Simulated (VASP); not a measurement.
# CaAl35N35 (a cell with a defect) in VASP: single point with PBE

Aim: the single point of CaAl35N35 (a cell with a defect) with PBE.

Everything below comes from runs of VASP 6.6.1. Logs are shortened: lines on timing, memory, paths and dates and some standing lists are left out, and cuts for length are marked.

**1. The cell of the first run**

The cell holds a defect, 71 atoms: a = 9.389 Å, b = 9.389 Å, c = 10.035 Å, α = 90.00°, β = 90.00°, γ = 120.00°.

**2. Single point, PBE, collinear spin**

File INCAR:

```
PREC = Accurate
ENCUT = 520
EDIFF = 1E-7
ISMEAR = 0
SIGMA = 0.01
LREAL = Auto
LASPH = True
NELM = 150
ALGO = Normal
ISIF = 2
LWAVE = False
LCHARG = False
ISPIN = 2
MAGMOM = 0 0.03 0 0 0.03 0 0 0 0 0 0 0 0 0 0 0 0 0 0 0 0 0 0 0 0 0 0 0 0 0 0 0 0 0 0 0.01 0 0 0.04 0.04 0 0.01 0.02 0 0 0 0 0 0 0 0 0.03 0 0 0 0 0 0 0.01 0 0 0 0 0 0 0 0 0 0 0 0.05
LORBIT = 11
NUPDOWN = 1.0
GGA = PE
NBANDS = 190
NELECT = 291.0
```

File KPOINTS:

```
Automatic mesh
0
Gamma
  1 1 1
  0.25 0.25 0.25
```

File POSCAR:

```
CaAl35N35
1.0
    9.3892708701      0.0000000899      0.0000000000
   -4.6946355101      8.1313470499      0.0000000000
    0.0000000000      0.0000000000     10.0348065900
Al N Ca
35 35 1
Direct
    0.2221058095      0.1145308219      0.2512004209
    0.1071665726      0.2257962968      0.5073671616
    0.2217219977      0.1087545374      0.7517219011
    0.1095314908      0.2220525970      1.0004946391
    0.2172166840      0.4529074026      0.2445169520
    0.1110405540      0.5444337549      0.4918916991
    0.2205412502      0.4409120892      0.7522050077
    0.1082349758      0.5566047312      0.9955116601
    0.2218161382      0.7780190613      0.2505480973
    0.1113908597      0.8898689961      0.4996515179
    0.2220824538      0.7763116738      0.7463486151
    0.1107804351      0.8888121285      1.0006009541
    0.5536516237      0.1108248108      0.2508203925
    0.4469820309      0.2229652039      0.4996914590
    0.5549337823      0.1104167648      0.7489642581
    0.4437245723      0.2209898280      1.0002684522
    0.5582421653      0.4429603251      0.2471610200
    0.5554520672      0.4441211388      0.7526365352
    0.4439192313      0.5553409503      0.9968925635
    0.5573503223      0.7834270689      0.2482291284
    0.4471314438      0.8923554236      0.4984720050
    0.5544451331      0.7759585281      0.7528054420
    0.4429901425      0.8895010194      0.9989700215
    0.8890320788      0.1123813954      0.2515281866
    0.7770295281      0.2210834426      0.4984403159
    0.8855447269      0.1077700992      0.7521103953
    0.7762800989      0.2220537216      0.9997282417
    0.8865374062      0.4449500501      0.2486856902
    0.7796166337      0.5540855941      0.4982521762
    0.8889006781      0.4432876083      0.7466364601
    0.7786137770      0.5560253656      0.9985932003
    0.8889588219      0.7788052627      0.2500803057
    0.7786262049      0.8914840137      0.4992228906
    0.8883954191      0.7770441194      0.7486798353
    0.7780949609      0.8892913832      1.0006291824
    0.2221204036      0.1155948571      0.4420578296
    0.1111533479      0.2257267090      0.1915093620
    0.2214245304      0.1109359707      0.9420687551
    0.1068291340      0.2149886765      0.6988688372
    0.1046993939      0.5596796928      0.1829115056
    0.2181554200      0.4435340806      0.9440616808
    0.1120926975      0.5536586420      0.6875482593
    0.2219870162      0.7770468128      0.4413182181
    0.1117024387      0.8912239292      0.1915016368
    0.2212956529      0.7787868347      0.9371493766
    0.1110603533      0.8878307401      0.6897443559
    0.5545223107      0.1117256882      0.4405571841
    0.4426139605      0.2201715995      0.1888058654
    0.5547794141      0.1112263502      0.9391754718
    0.4439161553      0.2214059559      0.6912935080
    0.5697876818      0.4326909402      0.4315044445
    0.4452882240      0.5561865817      0.1918424815
    0.5564070513      0.4428179194      0.9436877979
    0.4436614635      0.5538595387      0.7127093670
    0.5702770641      0.8065850640      0.4317509944
    0.4421036051      0.8902085808      0.1876399808
    0.5562236398      0.7808048900      0.9440186619
    0.4449144812      0.8881892512      0.6901454756
    0.8912314079      0.1132353955      0.4412453527
    0.7763347815      0.2220431198      0.1902810262
    0.8867383215      0.1109668247      0.9419505254
    0.7770949120      0.2203639595      0.6894379115
    0.8904716845      0.4430376728      0.4383513772
    0.7799442266      0.5581315549      0.1874062519
    0.8866224891      0.4431375522      0.9368241069
    0.7780690283      0.5545348427      0.6896926596
    0.8896165876      0.7784147799      0.4405783464
    0.7810067598      0.8912747034      0.1891360561
    0.8888412599      0.7784000413      0.9393515480
    0.7766033511      0.8872344385      0.6909893502
    0.4221139562      0.5451040517      0.4872164686
```

Potentials or basis: VASP PAW PBE potentials, release 64 (Al, N, Ca_sv).

On the command line:

```
$ cat potpaw_PBE.64/Al/POTCAR potpaw_PBE.64/N/POTCAR potpaw_PBE.64/Ca_sv/POTCAR > POTCAR
$ mpirun -np 1 vasp_std > vasp.out
```

OUTCAR:

```text
PREC = Accurate
   ENCUT = 520
   EDIFF = 1E-7
   ISMEAR = 0
   LREAL = Auto
   LASPH = True
   NELM = 150
   ISIF = 2
   ISPIN = 2
   LORBIT = 11
   NUPDOWN = 1.0
   GGA = PE
   NELECT = 291.0

 ion  position               nearest neighbor table
   1  0.222  0.115  0.251-  48 1.90  37 1.90  44 1.91  36 1.92   4 3.09  10 3.09  14 3.09  16 3.10
                            12 3.11  24 3.12  17 3.12  13 3.13  32 3.14   9 3.16   2 3.16   5 3.20
   2  0.107  0.226  0.507-  59 1.88  39 1.92  36 1.94   6 2.98  71 2.98   7 3.02  26 3.05  25 3.08
                             3 3.09  33 3.11  24 3.12   1 3.16  10 3.18  14 3.20   5 3.22
   3  0.222  0.109  0.752-  39 1.88  46 1.90  50 1.91  38 1.91  12 3.07  16 3.08   2 3.09  10 3.09
                             4 3.10  15 3.12  34 3.12  14 3.12  11 3.12   7 3.12  18 3.14  26 3.15
   4  0.110  0.222  0.000-  41 1.89  61 1.90  38 1.91  37 1.92   7 3.06   5 3.09  26 3.09   1 3.09
                            24 3.09   3 3.10  35 3.12  27 3.13  19 3.13  12 3.13  16 3.14   8 3.15
   5  0.217  0.453  0.245-  40 1.89  37 1.92  52 1.93  71 2.95   6 2.96   9 3.03   8 3.04  28 3.07
                             4 3.09  19 3.10  24 3.14  20 3.15   1 3.20   2 3.22  17 3.25
   6  0.111  0.544  0.492-  63 1.87  43 1.96  42 1.97  71 2.92   5 2.96   2 2.98  28 3.05   9 3.08
                            25 3.09  30 3.13   7 3.13  29 3.16  11 3.17  21 3.21  10 3.24
   7  0.221  0.441  0.752-  54 1.86  42 1.91  39 1.91  41 1.93   2 3.02  19 3.05   4 3.06   8 3.07
                            71 3.12   3 3.12  30 3.13  18 3.13   6 3.13  26 3.14  22 3.14  11 3.14
   8  0.108  0.557  0.996-  40 1.88  41 1.89  65 1.90  45 1.90   5 3.04   7 3.07  30 3.07  11 3.07
                            31 3.09  12 3.11  28 3.12   9 3.13  27 3.13  23 3.13   4 3.15  19 3.16
   9  0.222  0.778  0.251-  56 1.90  40 1.90  44 1.91  43 1.91   5 3.03   6 3.08  10 3.08  12 3.09
[... 86 lines left out ...]
  69  0.889  0.778  0.939-  31 1.90  35 1.90  12 1.91  34 1.91
  70  0.777  0.887  0.691-  26 1.90  34 1.90  22 1.91  33 1.92
  71  0.422  0.545  0.487-  51 2.19  55 2.20  54 2.27   6 2.92   5 2.95   2 2.98  20 3.09  17 3.10
                             7 3.12  14 3.15  21 3.15  22 3.26

  LATTYP: Found a hexagonal cell.
 ALAT       =     9.3892708701
 C/A-ratio  =     1.0687524866

  Lattice vectors:

 A1 = (   9.3892708701,   0.0000000899,   0.0000000000)
 A2 = (  -4.6946355101,   8.1313470499,   0.0000000000)
 A3 = (   0.0000000000,   0.0000000000,  10.0348065900)

Analysis of symmetry for initial positions (statically):
=====================================================================
 Subroutine PRICEL returns:
 Original cell was already a primitive cell.

 Routine SETGRP: Setting up the symmetry group for a
 hexagonal supercell.

 Subroutine GETGRP returns: Found  1 space group operations
 (whereof  1 operations were pure point group operations)
 out of a pool of 24 trial point group operations.

The static configuration has the point symmetry C_1 .

Analysis of symmetry for dynamics (positions and initial velocities):
=====================================================================
 Subroutine PRICEL returns:
 Original cell was already a primitive cell.

 Routine SETGRP: Setting up the symmetry group for a
 hexagonal supercell.

 Subroutine GETGRP returns: Found  1 space group operations
 (whereof  1 operations were pure point group operations)
 out of a pool of 24 trial point group operations.

The dynamic configuration has the point symmetry C_1 .

Analysis of structural, dynamic, and magnetic symmetry:
=====================================================================
 Subroutine PRICEL returns:
 Original cell was already a primitive cell.

 Routine SETGRP: Setting up the symmetry group for a
 hexagonal supercell.

 Subroutine GETGRP returns: Found  1 space group operations
 (whereof  1 operations were pure point group operations)
 out of a pool of 24 trial point group operations.

[... 225 lines left out ...]
   ISIF   =      2    stress and relaxation
   ISYM   =      2    0-nonsym 1-usesym 2-fastsym
   POTIM  = 0.5000    time-step for ionic-motion
   TEBEG  =    0.0;   TEEND  =   0.0 temperature during run
   PSTRESS=    0.0 pullay stress
   NELECT =     291.0000    total number of electrons
   NUPDOWN=       1.0000    fix difference up-down
   EMIN   =  10.00;   EMAX   =-10.00  energy-range for DOS
   EFERMI =   0.00;   METHOD = LEGACY
   ISMEAR =     0;   SIGMA  =   0.01  broadening in eV -4-tet -1-fermi 0-gaus
   EFERMI_NEDOS =   21; number of points for ismear=-14 and -15
   IALGO  =     38    algorithm
   IMIX   =      4    mixing-type and parameters
     AMIX     =   0.40;   BMIX     =  1.00
     AMIX_MAG =   1.60;   BMIX_MAG =  1.00
  volume/ion in A,a.u.               =      10.79        72.82
  Fermi-wavevector in a.u.,A,eV,Ry     =   1.185600  2.240458 19.124980  1.405646
  Thomas-Fermi vector in A             =   2.321790
   LORBIT       =     11    0 simple, 1 ext, 2 COOP (PROOUT), +10 PAW based schemes
   GGA     = PE    functional components
   LHFCALC =     F    Hartree Fock is set to
   AEXX    =    0.0000 exact exchange contribution
   IVDW    =     0    specifies the selected vdW correction
   LEPSILON=     F    determine dielectric tensor
   LRPA    =     F    only Hartree local field effects (RPA)
 spin polarized calculation
 Gauss-broadening in eV      SIGMA  =   0.01
  energy-cutoff  :      520.00
  volume of cell :      766.13
 maximum number of plane-waves:     20622
 NGX is ok and might be reduce to    70

 number of electron     291.0000005 magnetization       1.0000123

 Free energy of the ion-electron system (eV)
  ---------------------------------------------------
  ext. energy  EPLUGINS =         0.00000000
  ---------------------------------------------------
  free energy    TOTEN  =      -511.68988689 eV

  energy without entropy =     -511.68988689  energy(sigma->0) =     -511.68988689

 E-fermi :   6.9051     XC(G=0): -10.8347

 val. band max:        9.0198894956   @ k =   0.5000  -0.2500   0.2500
 cond. band min:       9.6385786891   @ k =  -0.2500   0.5000   0.2500
 fundamental gap:      0.6186891935
 Fermi energy:         9.1167038608

 spin component 1

 k-point     1 :       0.2500    0.2500    0.2500
  band No.  band energies     occupation
      1     -31.0862      1.00000
      2     -12.4858      1.00000
      3     -12.4153      1.00000
      4     -12.3515      1.00000
      5      -8.9265      1.00000
      6      -8.6455      1.00000
[... 949 lines left out ...]
    156      11.6670      0.00000
    157      11.7969      0.00000
 Fermi energy:         6.9051245719

 spin component 2

 k-point     1 :       0.2500    0.2500    0.2500
  band No.  band energies     occupation
      1     -31.0270      1.00000
      2     -12.4638      1.00000
      3     -12.3208      1.00000
      4     -12.2724      1.00000
      5      -8.9194      1.00000
      6      -8.6395      1.00000
[... 949 lines left out ...]
    156      11.7125      0.00000
    157      11.8330      0.00000
 [bands above 157 left out]

------------------------ aborting loop because EDIFF is reached ----------------------------------------

  FORCE on cell =-STRESS in cart. coord.  units (eV):
  Direction    XX          YY          ZZ          XY          YZ          ZX
  --------------------------------------------------------------------------------------
  -------------------------------------------------------------------------------------
  Total       20.4727512     18.4592681     22.5739780      0.1550012     -2.8659090      1.8284746
  in kB       42.8137645     38.6030558     47.2079679      0.3241471     -5.9933496      3.8238087
  external PRESSURE =      42.8749294 kB  Pullay stress =       0.0000000 kB

 VOLUME and BASIS-vectors are now :
 -----------------------------------------------------------------------------
  energy-cutoff  :      520.00
  volume of cell :      766.13
      direct lattice vectors                 reciprocal lattice vectors
     9.389270870  0.000000090  0.000000000     0.106504542  0.061490427  0.000000000
    -4.694635510  8.131347050  0.000000000    -0.000000001  0.122980853  0.000000000
     0.000000000  0.000000000 10.034806590     0.000000000  0.000000000  0.099653141

 POSITION                                       TOTAL-FORCE (eV/Angst)
 -----------------------------------------------------------------------------------
      1.54773      0.93129      2.52075         0.027936     -0.021925      0.031706
     -0.05382      1.83603      5.09133         0.086670     -0.004198     -0.000218
      1.57124      0.88432      7.54338         0.035187     -0.012814     -0.006719
     -0.01404      1.80559      0.00496        -0.022102      0.013309      0.002161
     -0.08673      3.68275      2.45368        -0.016555     -0.033534      0.001587
     -1.51333      4.42698      4.93604        -0.032668      0.052880     -0.067761
[... 63 lines left out ...]
      3.12650      7.21441      6.93394        -0.044514      0.010393     -0.009966
      1.40428      4.43243      4.88912        -0.061997     -0.086420      0.018736
 -----------------------------------------------------------------------------------
    total drift:                                0.006213     -0.002368      0.024205

  FREE ENERGIE OF THE ION-ELECTRON SYSTEM (eV)
  ---------------------------------------------------
  free  energy   TOTEN  =      -511.6898868905 eV

  energy  without entropy=     -511.6898868905  energy(sigma->0) =     -511.68988689

 total charge

# of ion       s       p       d       tot
------------------------------------------
    1        0.368   0.430   0.000   0.798
    2        0.390   0.417   0.000   0.808
    3        0.370   0.438   0.000   0.808
    4        0.369   0.433   0.000   0.802
    5        0.386   0.414   0.000   0.800
    6        0.376   0.401   0.000   0.777
[... 63 lines left out ...]
   70        1.224   2.624   0.000   3.848
   71        2.073   5.895   0.464   8.432
--------------------------------------------------
tot         57.961 112.971   0.464 171.396

 magnetization (x)

# of ion       s       p       d       tot
------------------------------------------
    1       -0.000   0.000   0.000   0.000
    2        0.029   0.038   0.000   0.067
    3        0.000   0.001   0.000   0.001
    4       -0.000  -0.000   0.000  -0.000
    5        0.019   0.030   0.000   0.050
    6       -0.001   0.006   0.000   0.005
[... 63 lines left out ...]
   70        0.000   0.000   0.000   0.000
   71        0.001   0.009   0.061   0.072
--------------------------------------------------
tot          0.089   0.211   0.061   0.362
```

It took 1.6 h on 1 thread of Intel Xeon Platinum 8259CL at 2.50GHz (Skylake/Cascade Lake), shared host; peak memory 1.8 GiB.

What came out:

```yaml
Free_energy: -511.6899 eV
Largest_force: 0.121 eV/Å
Net_moment: 1.00 μB per cell
Site_moments: Al +0.00, +0.07, -0.00, +0.05, +0.01 (each value once); N +0.01, -0.00, +0.00, +0.04, +0.03, +0.02 (each value once); Ca +0.07 μB
Valence_electrons_inside_the_program's_atomic_spheres: Al 0.80, 0.81, 0.78, 0.82 (each value once); N 3.82, 3.84, 3.85, 3.86, 3.87, 3.83, 3.81, 3.88 (each value once); Ca 8.43
```

Forces on the atoms (eV/Å):
```
Al   0.028 -0.022  0.032
Al   0.087 -0.004  0.000
Al   0.035 -0.013 -0.007
Al  -0.022  0.013  0.002
Al  -0.017 -0.034  0.002
Al  -0.033  0.053 -0.068
Al   0.034 -0.022  0.020
Al  -0.027  0.011  0.003
Al   0.012 -0.008  0.025
Al   0.016  0.039 -0.030
Al   0.031 -0.004 -0.019
Al  -0.025  0.013  0.010
Al   0.023 -0.007  0.010
Al  -0.038  0.017 -0.022
Al   0.020 -0.013 -0.002
Al  -0.021  0.020  0.005
Al   0.040 -0.024  0.019
Al   0.039 -0.023 -0.005
Al  -0.032  0.011 -0.001
Al   0.035  0.001 -0.024
Al  -0.077  0.015  0.006
Al   0.026 -0.012  0.007
Al  -0.027  0.011 -0.001
Al   0.024 -0.016 -0.008
Al  -0.049  0.025 -0.007
Al   0.014 -0.007  0.011
Al  -0.030  0.009  0.001
Al   0.026 -0.016  0.010
Al  -0.019 -0.009 -0.025
Al   0.020 -0.021 -0.010
Al  -0.026  0.017  0.000
Al   0.032 -0.019  0.011
Al   0.008 -0.018  0.013
Al   0.032 -0.013 -0.002
Al  -0.026  0.013  0.004
N    0.026 -0.053  0.013
N   -0.038  0.024 -0.001
N    0.032 -0.027 -0.001
N   -0.054  0.043 -0.008
N   -0.036  0.031  0.001
N    0.047 -0.018 -0.011
N   -0.012 -0.005  0.003
N    0.013  0.005  0.007
N   -0.031  0.016 -0.018
N    0.040 -0.027 -0.001
N   -0.042  0.028  0.012
N    0.032 -0.024 -0.002
N   -0.037  0.034 -0.010
N    0.042 -0.024 -0.002
N   -0.038  0.015  0.020
N    0.112 -0.041 -0.018
N   -0.048  0.022  0.012
N    0.043 -0.027  0.008
N   -0.058  0.033  0.024
N    0.067  0.029 -0.002
N   -0.029  0.009  0.002
N    0.049 -0.027 -0.003
N   -0.032  0.018  0.009
N   -0.019  0.017 -0.031
N   -0.035  0.024  0.001
N    0.043 -0.017  0.004
N   -0.029  0.023  0.001
N    0.019 -0.004  0.018
N   -0.045  0.024  0.000
N    0.045 -0.013  0.002
N   -0.044  0.023  0.012
N    0.015  0.000  0.001
N   -0.044  0.020 -0.006
N    0.041 -0.021 -0.005
N   -0.045  0.010 -0.010
Ca  -0.062 -0.086  0.019
```

Caveat: the k points lie up to 0.39 Å⁻¹ apart; the cell carries a net charge on a neutralising background, which shifts energy and pressure; the cell is charged against a uniform background, so pressure and absolute levels hang on convention; the total moment is fixed, so each spin has its own Fermi level and the state may be an excited one.
